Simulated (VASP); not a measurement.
# YSb (Fm-3m) in VASP: single point with LDA

Aim: the single point of YSb with LDA.

Program: VASP 6.6.1. These are calculated values, not measurements. Logs are shortened: lines on timing, memory, paths and dates and some standing lists are left out, and cuts for length are marked.

**1. The cell of the first run**

Symmetry: Fm-3m, No. 225, cubic system. The conventional cell has a = 6.061 Å, b = 6.061 Å, c = 6.061 Å, α = 90.00°, β = 90.00°, γ = 90.00°. Within 4.0 Å of Y (site symmetry m-3m) lie 6 Sb at 3.03 Å. Within 4.0 Å of Sb (site symmetry m-3m) lie 6 Y at 3.03 Å.

**2. Single point, LDA**

File INCAR:

```
SYSTEM = YSb
  PREC = Accurate
  ENCUT = 500
  EDIFF = 1E-6
  ISMEAR = 0
  SIGMA = 0.1
  LREAL = .FALSE.
  LASPH = .TRUE.
  NELM = 120
  ALGO = Normal
  ISIF = 2
  LWAVE = .FALSE.
  LCHARG = .TRUE.
  LELF = .TRUE.
  LVHAR = .TRUE.
  NBANDS = 15
  GGA_COMPAT = .FALSE.
```

File KPOINTS:

```
regular mesh
0
G
  12 12 12
  0 0 0
```

File POSCAR:

```
YSb
1.0
    0.0000000000      3.0303048534      3.0303048534
    3.0303048534      0.0000000000      3.0303048534
    3.0303048534      3.0303048534      0.0000000000
Y Sb
1 1
Direct
    0.5000000000      0.5000000000      0.5000000000
    0.0000000000      0.0000000000      0.0000000000
```

Potentials or basis: VASP PAW LDA potentials, release 64 (Y_sv, Sb).

Launch:

```bash
$ cat potpaw_LDA.64/Y_sv/POTCAR potpaw_LDA.64/Sb/POTCAR > POTCAR
$ mpirun -np 1 vasp_std > vasp.out
```

OUTCAR:

```text
SYSTEM = YSb
   PREC = Accurate
   ENCUT = 500
   EDIFF = 1E-6
   ISMEAR = 0
   LREAL = .FALSE.
   LASPH = .TRUE.
   NELM = 120
   ISIF = 2

 ion  position               nearest neighbor table
   1  0.500  0.500  0.500-   2 3.03   2 3.03   2 3.03   2 3.03   2 3.03   2 3.03
   2  0.000  0.000  0.000-   1 3.03   1 3.03   1 3.03   1 3.03   1 3.03   1 3.03

  LATTYP: Found a face centered cubic cell.
 ALAT       =     6.0606097068

  Lattice vectors:

 A1 = (   0.0000000000,   3.0303048534,   3.0303048534)
 A2 = (   3.0303048534,   0.0000000000,   3.0303048534)
 A3 = (   3.0303048534,   3.0303048534,   0.0000000000)

Analysis of symmetry for initial positions (statically):
=====================================================================
 Subroutine PRICEL returns:
 Original cell was already a primitive cell.

 Routine SETGRP: Setting up the symmetry group for a
 face centered cubic supercell.

 Subroutine GETGRP returns: Found 48 space group operations
 (whereof 48 operations were pure point group operations)
 out of a pool of 48 trial point group operations.

The static configuration has the point symmetry O_h .

Analysis of symmetry for dynamics (positions and initial velocities):
=====================================================================
 Subroutine PRICEL returns:
 Original cell was already a primitive cell.

 Routine SETGRP: Setting up the symmetry group for a
 face centered cubic supercell.

 Subroutine GETGRP returns: Found 48 space group operations
 (whereof 48 operations were pure point group operations)
 out of a pool of 48 trial point group operations.

The dynamic configuration has the point symmetry O_h .

 Subroutine INISYM returns: Found 48 space group operations
 (whereof 48 operations are pure point group operations),
 and found     1 'primitive' translations

----------------------------------------------------------------------------------------

                                     Primitive cell

  volume of cell :      55.6530

  direct lattice vectors                    reciprocal lattice vectors
     0.000000000  3.030304853  3.030304853    -0.164999901  0.164999901  0.164999901
     3.030304853  0.000000000  3.030304853     0.164999901 -0.164999901  0.164999901
     3.030304853  3.030304853  0.000000000     0.164999901  0.164999901 -0.164999901

  length of vectors
     4.285498222  4.285498222  4.285498222     0.285788211  0.285788211  0.285788211

  position of ions in fractional coordinates (direct lattice)
     0.500000000  0.500000000  0.500000000
     0.000000000  0.000000000  0.000000000

  ion indices of the primitive-cell ions
   primitive index   ion index
                 1           1
                 2           2

----------------------------------------------------------------------------------------

 KPOINTS: regular mesh

Automatic generation of k-mesh.
 Grid dimensions read from file:
 generate k-points for:   12   12   12

 Generating k-lattice:

  Cartesian coordinates                     Fractional coordinates (reciprocal lattice)
    -0.013749992  0.013749992  0.013749992     0.083333333  0.000000000  0.000000000
     0.013749992 -0.013749992  0.013749992     0.000000000  0.083333333  0.000000000
     0.013749992  0.013749992 -0.013749992     0.000000000  0.000000000  0.083333333

  Length of vectors
     0.023815684  0.023815684  0.023815684

  Shift w.r.t. Gamma in fractional coordinates (k-lattice)
     0.000000000  0.000000000  0.000000000

 Subroutine IBZKPT returns following result:
 ===========================================

 Found     72 irreducible k-points:

 Following reciprocal coordinates:
            Coordinates               Weight
  0.000000  0.000000  0.000000      1.000000
  0.083333  0.000000  0.000000      8.000000
  0.166667  0.000000  0.000000      8.000000
  0.250000  0.000000  0.000000      8.000000
  0.333333  0.000000  0.000000      8.000000
  0.416667  0.000000  0.000000      8.000000
[... 16 lines left out ...]
  0.500000  0.166667  0.000000     24.000000
 -0.416667  0.166667  0.000000     24.000000
 [... further k-points ...]
   k-points           NKPTS =     72   k-points in BZ     NKDIM =     72   number of bands    NBANDS=     15
   number of dos      NEDOS =    301   number of ions     NIONS =      2
   total plane-waves  NPLWV =  32768
   dimension x,y,z NGX =    32 NGY =   32 NGZ =   32
   dimension x,y,z NGXF=    64 NGYF=   64 NGZF=   64
   ions per type =               1   1
   NGX,Y,Z   is equivalent  to a cutoff of  12.41, 12.41, 12.41 a.u.
   NGXF,Y,Z  is equivalent  to a cutoff of  24.83, 24.83, 24.83 a.u.
 SYSTEM =  YSb
   PREC   = accura    normal or accurate (medium, high low for compatibility)
   ISTART =      0    job   : 0-new  1-cont  2-samecut
   ICHARG =      2    charge: 1-file 2-atom 10-const
   ISPIN  =      1    spin polarized calculation?
   LNONCOLLINEAR =      F non collinear calculations
   LSORBIT =      F    spin-orbit coupling
   LASPH  =      T    aspherical Exc in radial PAW
   ENCUT  =  500.0 eV  36.75 Ry    6.06 a.u.   7.81  7.81  7.81*2*pi/ulx,y,z
   NELM   =    120;   NELMIN=  2; NELMDL= -5     # of ELM steps
   EDIFF  = 0.1E-05   stopping-criterion for ELM
   LREAL  =      F    real-space projection
[... 7 lines left out ...]
   TEBEG  =    0.0;   TEEND  =   0.0 temperature during run
   PSTRESS=    0.0 pullay stress
   NELECT =      16.0000    total number of electrons
   NUPDOWN=      -1.0000    fix difference up-down
   EMIN   =  10.00;   EMAX   =-10.00  energy-range for DOS
   EFERMI =   0.00;   METHOD = LEGACY
   ISMEAR =     0;   SIGMA  =   0.10  broadening in eV -4-tet -1-fermi 0-gaus
   EFERMI_NEDOS =   21; number of points for ismear=-14 and -15
   IALGO  =     38    algorithm
   IMIX   =      4    mixing-type and parameters
     AMIX     =   0.40;   BMIX     =  1.00
     AMIX_MAG =   1.60;   BMIX_MAG =  1.00
  volume/ion in A,a.u.               =      27.83       187.78
  Fermi-wavevector in a.u.,A,eV,Ry     =   1.080484  2.041819 15.884075  1.167447
  Thomas-Fermi vector in A             =   2.216477
   LORBIT       =      0    0 simple, 1 ext, 2 COOP (PROOUT), +10 PAW based schemes
   GGA     = CA    functional components
   LHFCALC =     F    Hartree Fock is set to
   AEXX    =    0.0000 exact exchange contribution
   IVDW    =     0    specifies the selected vdW correction
   LEPSILON=     F    determine dielectric tensor
   LRPA    =     F    only Hartree local field effects (RPA)
 non-spin polarized calculation
 Gauss-broadening in eV      SIGMA  =   0.10
  energy-cutoff  :      500.00
  volume of cell :       55.65
 maximum number of plane-waves:      1428
   NGX = 15   NGY = 15   NGZ = 15

 number of electron      16.0000001 magnetization

 Free energy of the ion-electron system (eV)
  ---------------------------------------------------
  ext. energy  EPLUGINS =         0.00000000
  ---------------------------------------------------
  free energy    TOTEN  =       -14.23224243 eV

  energy without entropy =      -14.23073263  energy(sigma->0) =      -14.23148753

 E-fermi :   5.4672     XC(G=0): -10.1422

 val. band max:        5.4401648759   @ k =   0.5000   0.4167   0.0000
 cond. band min:       5.5512361488   @ k =   0.4167   0.3333   0.0000
 fundamental gap:      0.1110712728
 Fermi energy:         5.4672044653

 k-point     1 :       0.0000    0.0000    0.0000
  band No.  band energies     occupation
      1     -36.9273      2.00000
      2     -17.0367      2.00000
      3     -17.0367      2.00000
      4     -17.0367      2.00000
      5      -4.6139      2.00000
      6       6.3495      0.00000
      7       6.3495      0.00000
      8       6.3495      0.00000
      9       6.5278      0.00000
     10       6.5278      0.00000
     11       6.5278      0.00000
     12       7.2503      0.00000
     13       7.2503      0.00000
     14       9.8815      0.00000
     15      12.0803      0.00000

 k-point     2 :       0.0833    0.0000    0.0000
  band No.  band energies     occupation
      1     -36.9268      2.00000
      2     -17.0463      2.00000
      3     -17.0370      2.00000
      4     -17.0370      2.00000
      5      -4.5326      2.00000
      6       5.4384      1.31584
      7       5.7294      0.00021
      8       5.7294      0.00021
      9       6.7009      0.00000
     10       6.7009      0.00000
     11       6.9784      0.00000
     12       7.9005      0.00000
     13       7.9005      0.00000
     14      10.3758      0.00000
     15      12.3206      0.00000

 k-point     3 :       0.1667    0.0000    0.0000
  band No.  band energies     occupation
      1     -36.9255      2.00000
      2     -17.0722      2.00000
      3     -17.0379      2.00000
      4     -17.0379      2.00000
      5      -4.2975      2.00000
      6       4.2549      2.00000
      7       4.9995      2.00000
      8       4.9995      2.00000
      9       6.9521      0.00000
     10       6.9521      0.00000
     11       7.1869      0.00000
     12       8.9729      0.00000
     13       8.9729      0.00000
     14      11.3907      0.00000
     15      12.8735      0.00000
[... 343 lines left out ...]
 k-point    23 :       0.5000    0.1667    0.0000
  band No.  band energies     occupation
      1     -36.9192      2.00000
      2     -17.1586      2.00000
      3     -17.0620      2.00000
      4     -17.0514      2.00000
      5      -3.0779      2.00000
      6       1.5824      2.00000
      7       3.3997      2.00000
      8       3.8327      2.00000
      9       7.3959      0.00000
     10       8.5909      0.00000
     11       8.7435      0.00000
     12      10.0165      0.00000
     13      10.5752      0.00000
     14      11.5942      0.00000
     15      13.3903      0.00000

 k-point    24 :      -0.4167    0.1667    0.0000
  band No.  band energies     occupation
      1     -36.9191      2.00000
      2     -17.1603      2.00000
      3     -17.0673      2.00000
      4     -17.0468      2.00000
      5      -3.0187      2.00000
      6       1.4854      2.00000
      7       3.3871      2.00000
      8       3.7041      2.00000
      9       8.0125      0.00000
     10       8.3252      0.00000
     11       8.4393      0.00000
     12      10.1485      0.00000
     13      10.7418      0.00000
     14      11.3673      0.00000
     15      13.6687      0.00000

 [... further k-points ...]
[... 5 lines left out ...]
  --------------------------------------------------------------------------------------
  -------------------------------------------------------------------------------------
  Total        0.0464190      0.0464190      0.0464190     -0.0000000      0.0000000     -0.0000000
  in kB        1.3363420      1.3363420      1.3363420     -0.0000000      0.0000000     -0.0000000
  external PRESSURE =       1.3363420 kB  Pullay stress =       0.0000000 kB

 VOLUME and BASIS-vectors are now :
 -----------------------------------------------------------------------------
  energy-cutoff  :      500.00
  volume of cell :       55.65
      direct lattice vectors                 reciprocal lattice vectors
     0.000000000  3.030304853  3.030304853    -0.164999901  0.164999901  0.164999901
     3.030304853  0.000000000  3.030304853     0.164999901 -0.164999901  0.164999901
     3.030304853  3.030304853  0.000000000     0.164999901  0.164999901 -0.164999901

 POSITION                                       TOTAL-FORCE (eV/Angst)
 -----------------------------------------------------------------------------------
      3.03030      3.03030      3.03030         0.000000      0.000000     -0.000000
      0.00000      0.00000      0.00000        -0.000000      0.000000      0.000000
 -----------------------------------------------------------------------------------
    total drift:                               -0.000000     -0.000000      0.000000

  FREE ENERGIE OF THE ION-ELECTRON SYSTEM (eV)
  ---------------------------------------------------
  free  energy   TOTEN  =       -14.2322424329 eV

  energy  without entropy=      -14.2307326347  energy(sigma->0) =      -14.23148753
```

Wall time 30 s (1 thread of Intel Xeon 8481C, shared host); peak memory 0.21 GiB.

What came out:

```
Free energy            : -14.2322 eV
Pressure               : 0.1 GPa
Band gap on the k mesh : zero (bands 8 and 9 overlap by 1.46 eV)
```

Caveat: spin-orbit coupling is left out, which moves the levels of the heavy elements.

The gap in the log of VASP goes by the Fermi energy; the results here count the filled bands.